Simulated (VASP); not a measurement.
# MgRh (Amm2) in VASP: single point with LDA

Aim: the single point of MgRh with LDA.

Program: VASP 6.6.1. These are calculated values, not measurements. Logs are shortened: lines on timing, memory, paths and dates and some standing lists are left out, and cuts for length are marked.

### Step 1. The cell of the first run

It takes space group Amm2 (No. 38, orthorhombic). The conventional cell has a = 3.047 Å, b = 4.309 Å, c = 4.309 Å, α = 90.00°, β = 90.00°, γ = 90.00°. Within 3.4 Å of Mg (site symmetry mm2) lie 8 Rh at 2.56 to 2.72 Å and 6 Mg at 3.05 Å. Rh (site symmetry mm2) has 8 Mg at 2.56 to 2.72 Å and 6 Rh at 3.05 Å within 3.4 Å.

### Step 2. Single point, LDA (atoms displaced along a vibrational mode)

The input, INCAR:

```
PREC = Accurate
ENCUT = 520
EDIFF = 1E-6
ISMEAR = 0
SIGMA = 0.15
LREAL = False
LASPH = True
NELM = 100
ALGO = Fast
ISIF = 2
LWAVE = False
LCHARG = False
GGA = CA
NBANDS = 16
```

The input, KPOINTS:

```
regular mesh
0
Gamma
  14 14 14
```

The input, POSCAR:

```
MgRh
1.0
    3.0471359554      0.0000000000      0.0000000000
    0.0000000000      3.0471359554      0.0000000000
    0.0000000000      0.0000000000      3.0471359554
Mg Rh
1 1
Direct
   -0.0183779132      0.0000000000     -0.0183779132
    0.5043406349      0.5000000000      0.5043406349
```

Potentials or basis: VASP PAW LDA potentials, release 64 (Mg, Rh_pv).

Run with:

```
cat potpaw_LDA.64/Mg/POTCAR potpaw_LDA.64/Rh_pv/POTCAR > POTCAR
mpirun -np 1 vasp_std > vasp.out
```

OUTCAR:

```text
PREC = Accurate
   ENCUT = 520
   EDIFF = 1E-6
   ISMEAR = 0
   LREAL = False
   LASPH = True
   NELM = 100
   ISIF = 2
   GGA = CA

 ion  position               nearest neighbor table
   1  0.982  0.000  0.982-   2 2.56   2 2.56   2 2.64   2 2.64   2 2.64   2 2.64   2 2.72   2 2.72

   2  0.504  0.500  0.504-   1 2.56   1 2.56   1 2.64   1 2.64   1 2.64   1 2.64   1 2.72   1 2.72

  LATTYP: Found a simple cubic cell.
 ALAT       =     3.0471359554

  Lattice vectors:

 A1 = (   3.0471359554,   0.0000000000,   0.0000000000)
 A2 = (   0.0000000000,   3.0471359554,   0.0000000000)
 A3 = (   0.0000000000,   0.0000000000,   3.0471359554)

Analysis of symmetry for initial positions (statically):
=====================================================================
 Subroutine PRICEL returns:
 Original cell was already a primitive cell.

 Routine SETGRP: Setting up the symmetry group for a
 simple cubic supercell.

 Subroutine GETGRP returns: Found  4 space group operations
 (whereof  4 operations were pure point group operations)
 out of a pool of 48 trial point group operations.

The static configuration has the point symmetry C_2v.

Analysis of symmetry for dynamics (positions and initial velocities):
=====================================================================
 Subroutine PRICEL returns:
 Original cell was already a primitive cell.

 Routine SETGRP: Setting up the symmetry group for a
 simple cubic supercell.

 Subroutine GETGRP returns: Found  4 space group operations
 (whereof  4 operations were pure point group operations)
 out of a pool of 48 trial point group operations.

The dynamic configuration has the point symmetry C_2v.

 Subroutine INISYM returns: Found  4 space group operations
 (whereof  4 operations are pure point group operations),
 and found     1 'primitive' translations

----------------------------------------------------------------------------------------

                                     Primitive cell

  volume of cell :      28.2928

  direct lattice vectors                    reciprocal lattice vectors
     3.047135955  0.000000000  0.000000000     0.328177021  0.000000000  0.000000000
     0.000000000  3.047135955  0.000000000     0.000000000  0.328177021  0.000000000
     0.000000000  0.000000000  3.047135955     0.000000000  0.000000000  0.328177021

  length of vectors
     3.047135955  3.047135955  3.047135955     0.328177021  0.328177021  0.328177021

  position of ions in fractional coordinates (direct lattice)
     0.981622087  0.000000000  0.981622087
     0.504340635  0.500000000  0.504340635

  ion indices of the primitive-cell ions
   primitive index   ion index
                 1           1
                 2           2

----------------------------------------------------------------------------------------

 KPOINTS: regular mesh

Automatic generation of k-mesh.
 Grid dimensions read from file:
 generate k-points for:   14   14   14

 Generating k-lattice:

  Cartesian coordinates                     Fractional coordinates (reciprocal lattice)
     0.023441216  0.000000000  0.000000000     0.071428571  0.000000000  0.000000000
     0.000000000  0.023441216  0.000000000     0.000000000  0.071428571  0.000000000
     0.000000000  0.000000000  0.023441216     0.000000000  0.000000000  0.071428571

  Length of vectors
     0.023441216  0.023441216  0.023441216

  Shift w.r.t. Gamma in fractional coordinates (k-lattice)
     0.000000000  0.000000000  0.000000000

 Subroutine IBZKPT returns following result:
 ===========================================

 Found    456 irreducible k-points:

 Following reciprocal coordinates:
            Coordinates               Weight
  0.000000  0.000000  0.000000      1.000000
  0.071429  0.000000  0.000000      4.000000
  0.000000  0.071429  0.000000      2.000000
  0.142857  0.000000  0.000000      4.000000
  0.000000  0.142857  0.000000      2.000000
  0.214286  0.000000  0.000000      4.000000
[... 16 lines left out ...]
  0.214286  0.071429  0.000000      8.000000
  0.000000  0.214286  0.071429      8.000000
 [... further k-points ...]
   k-points           NKPTS =    456   k-points in BZ     NKDIM =    456   number of bands    NBANDS=     16
   number of dos      NEDOS =    301   number of ions     NIONS =      2
   total plane-waves  NPLWV =  13824
   dimension x,y,z NGX =    24 NGY =   24 NGZ =   24
   dimension x,y,z NGXF=    48 NGYF=   48 NGZF=   48
   ions per type =               1   1
   NGX,Y,Z   is equivalent  to a cutoff of  13.09, 13.09, 13.09 a.u.
   NGXF,Y,Z  is equivalent  to a cutoff of  26.19, 26.19, 26.19 a.u.
 SYSTEM =  unknown system
   PREC   = accura    normal or accurate (medium, high low for compatibility)
   ISTART =      0    job   : 0-new  1-cont  2-samecut
   ICHARG =      2    charge: 1-file 2-atom 10-const
   ISPIN  =      1    spin polarized calculation?
   LNONCOLLINEAR =      F non collinear calculations
   LSORBIT =      F    spin-orbit coupling
   LASPH  =      T    aspherical Exc in radial PAW
   ENCUT  =  520.0 eV  38.22 Ry    6.18 a.u.   5.67  5.67  5.67*2*pi/ulx,y,z
   NELM   =    100;   NELMIN=  2; NELMDL= -5     # of ELM steps
   EDIFF  = 0.1E-05   stopping-criterion for ELM
   LREAL  =      F    real-space projection
   EDIFFG = 0.1E-04   stopping-criterion for IOM
   NSW    =      0    number of steps for IOM
   IBRION =     -1    ionic relax: 0-MD 1-quasi-New 2-CG
   NFREE  =      0    steps in history (QN), initial steepest desc. (CG)
   ISIF   =      2    stress and relaxation
   ISYM   =      2    0-nonsym 1-usesym 2-fastsym
   POTIM  = 0.5000    time-step for ionic-motion
   TEBEG  =    0.0;   TEEND  =   0.0 temperature during run
   PSTRESS=    0.0 pullay stress
   NELECT =      17.0000    total number of electrons
   NUPDOWN=      -1.0000    fix difference up-down
   EMIN   =  10.00;   EMAX   =-10.00  energy-range for DOS
   EFERMI =   0.00;   METHOD = LEGACY
   ISMEAR =     0;   SIGMA  =   0.15  broadening in eV -4-tet -1-fermi 0-gaus
   EFERMI_NEDOS =   21; number of points for ismear=-14 and -15
   IALGO  =     68    algorithm
   IMIX   =      4    mixing-type and parameters
     AMIX     =   0.40;   BMIX     =  1.00
     AMIX_MAG =   1.60;   BMIX_MAG =  1.00
  volume/ion in A,a.u.               =      14.15        95.46
  Fermi-wavevector in a.u.,A,eV,Ry     =   1.381442  2.610547 25.965111  1.908382
  Thomas-Fermi vector in A             =   2.506226
   LORBIT       =      0    0 simple, 1 ext, 2 COOP (PROOUT), +10 PAW based schemes
   GGA     = CA    functional components
   LHFCALC =     F    Hartree Fock is set to
   AEXX    =    0.0000 exact exchange contribution
   IVDW    =     0    specifies the selected vdW correction
   LEPSILON=     F    determine dielectric tensor
   LRPA    =     F    only Hartree local field effects (RPA)
 non-spin polarized calculation
 RMM-DIIS sequential band-by-band and
 Gauss-broadening in eV      SIGMA  =   0.15
  energy-cutoff  :      520.00
  volume of cell :       28.29
 maximum number of plane-waves:       780
   NGX = 11   NGY = 11   NGZ = 11

 number of electron      17.0000001 magnetization

 Free energy of the ion-electron system (eV)
  ---------------------------------------------------
  ext. energy  EPLUGINS =         0.00000000
  ---------------------------------------------------
  free energy    TOTEN  =       -11.48502795 eV

  energy without entropy =      -11.47139286  energy(sigma->0) =      -11.47821040

 E-fermi :   7.0375     XC(G=0): -12.2468

 val. band max:        7.0364112637   @ k =   0.5000   0.2857   0.0000
 cond. band min:       7.1013582823   @ k =   0.3571   0.3571   0.2143
 fundamental gap:      0.0649470185
 Fermi energy:         7.0374648900

 k-point     1 :       0.0000    0.0000    0.0000
  band No.  band energies     occupation
      1     -37.9391      2.00000
      2     -37.9389      2.00000
      3     -37.9358      2.00000
      4      -0.1782      2.00000
      5       3.9072      2.00000
      6       3.9125      2.00000
[... 8 lines left out ...]
     15      24.5419      0.00000
     16      27.7086      0.00000

 k-point     2 :       0.0714    0.0000    0.0000
  band No.  band energies     occupation
      1     -37.9436      2.00000
      2     -37.9385      2.00000
      3     -37.9366      2.00000
      4      -0.0839      2.00000
      5       3.9325      2.00000
      6       3.9582      2.00000
[... 8 lines left out ...]
     15      24.8334      0.00000
     16      27.4372      0.00000

 k-point     3 :       0.0000    0.0714    0.0000
  band No.  band energies     occupation
      1     -37.9447      2.00000
      2     -37.9386      2.00000
      3     -37.9353      2.00000
      4      -0.0838      2.00000
      5       3.9366      2.00000
      6       3.9541      2.00000
[... 8 lines left out ...]
     15      24.8350      0.00000
     16      27.4636      0.00000

 k-point     4 :       0.1429    0.0000    0.0000
  band No.  band energies     occupation
      1     -37.9594      2.00000
      2     -37.9373      2.00000
      3     -37.9356      2.00000
      4       0.1929      2.00000
      5       4.0013      2.00000
      6       4.0886      2.00000
[... 8 lines left out ...]
     15      25.7206      0.00000
     16      26.7520      0.00000
[... 324 lines left out ...]
 k-point    22 :      -0.1429    0.0000    0.0714
  band No.  band energies     occupation
      1     -37.9588      2.00000
      2     -37.9414      2.00000
      3     -37.9368      2.00000
      4       0.2854      2.00000
      5       4.0385      2.00000
      6       4.1243      2.00000
[... 8 lines left out ...]
     15      25.8380      0.00000
     16      26.3275      0.00000

 k-point    23 :       0.2143    0.0714    0.0000
  band No.  band energies     occupation
      1     -37.9819      2.00000
      2     -37.9412      2.00000
      3     -37.9335      2.00000
      4       0.7240      2.00000
      5       4.1420      2.00000
      6       4.3066      2.00000
[... 8 lines left out ...]
     15      25.1997      0.00000
     16      25.8293      0.00000

 k-point    24 :       0.0000    0.2143    0.0714
  band No.  band energies     occupation
      1     -37.9834      2.00000
      2     -37.9401      2.00000
      3     -37.9331      2.00000
      4       0.7248      2.00000
      5       4.1450      2.00000
      6       4.3040      2.00000
[... 8 lines left out ...]
     15      25.2076      0.00000
     16      25.8494      0.00000

 [... further k-points ...]

------------------------ aborting loop because EDIFF is reached ----------------------------------------

  FORCE on cell =-STRESS in cart. coord.  units (eV):
  Direction    XX          YY          ZZ          XY          YZ          ZX
  --------------------------------------------------------------------------------------
  -------------------------------------------------------------------------------------
  Total        0.0161752      0.0699669      0.0161752      0.0000000     -0.0000000      0.0898106
  in kB        0.9159777      3.9621220      0.9159777      0.0000000     -0.0000000      5.0858381
  external PRESSURE =       1.9313591 kB  Pullay stress =       0.0000000 kB

 VOLUME and BASIS-vectors are now :
 -----------------------------------------------------------------------------
  energy-cutoff  :      520.00
  volume of cell :       28.29
      direct lattice vectors                 reciprocal lattice vectors
     3.047135955  0.000000000  0.000000000     0.328177021  0.000000000  0.000000000
     0.000000000  3.047135955  0.000000000     0.000000000  0.328177021  0.000000000
     0.000000000  0.000000000  3.047135955     0.000000000  0.000000000  0.328177021

 POSITION                                       TOTAL-FORCE (eV/Angst)
 -----------------------------------------------------------------------------------
      2.99114      0.00000      2.99114         0.439379      0.000000      0.439379
      1.53679      1.52357      1.53679        -0.439379      0.000000     -0.439379
 -----------------------------------------------------------------------------------
    total drift:                                0.000506      0.000000      0.000507

  FREE ENERGIE OF THE ION-ELECTRON SYSTEM (eV)
  ---------------------------------------------------
  free  energy   TOTEN  =       -11.4850279451 eV

  energy  without entropy=      -11.4713928567  energy(sigma->0) =      -11.47821040
```

It took 50 s on 1 thread of Intel Xeon 6975P-C (Granite Rapids), shared host; peak memory 0.3 GiB.

What came out:

```yaml
Free_energy: -11.4850 eV
Pressure: 0.2 GPa
Largest_force: 0.621 eV/Å
Band_gap_on_the_k_mesh: zero (an odd number of electrons rules out a gap without spin polarisation)
```

Forces on the atoms (eV/Å):
```
Mg   0.439  0.000  0.439
Rh  -0.439  0.000 -0.439
```

Stress tensor (GPa, compression positive):
```
0.09 0.00 0.51
0.00 0.40 0.00
0.51 0.00 0.09
```

Levels at points of the mesh, in eV from the Fermi level:
```
           k point  band 7  band 8  band 9  band 10  band 11  band 12
(0.00, 0.00, 0.00)   -0.18   -0.17   -0.17     8.54     8.58     8.59
(0.50, 0.00, 0.00)   -1.30   -1.30   -0.02     1.86     9.38    12.02
(0.00, 0.50, 0.00)   -1.30   -1.30   -0.01     1.86     9.38    12.04
(0.50, 0.50, 0.00)   -1.14    0.74    0.75     0.77     4.83     7.81
(0.50, 0.00, 0.50)   -1.14    0.73    0.76     0.77     4.84     7.81
(0.50, 0.50, 0.50)    0.83    0.83    4.70     4.70     4.71     7.68
```

Caveat: the cell differs from its parent crystal (atoms displaced along a vibrational mode).
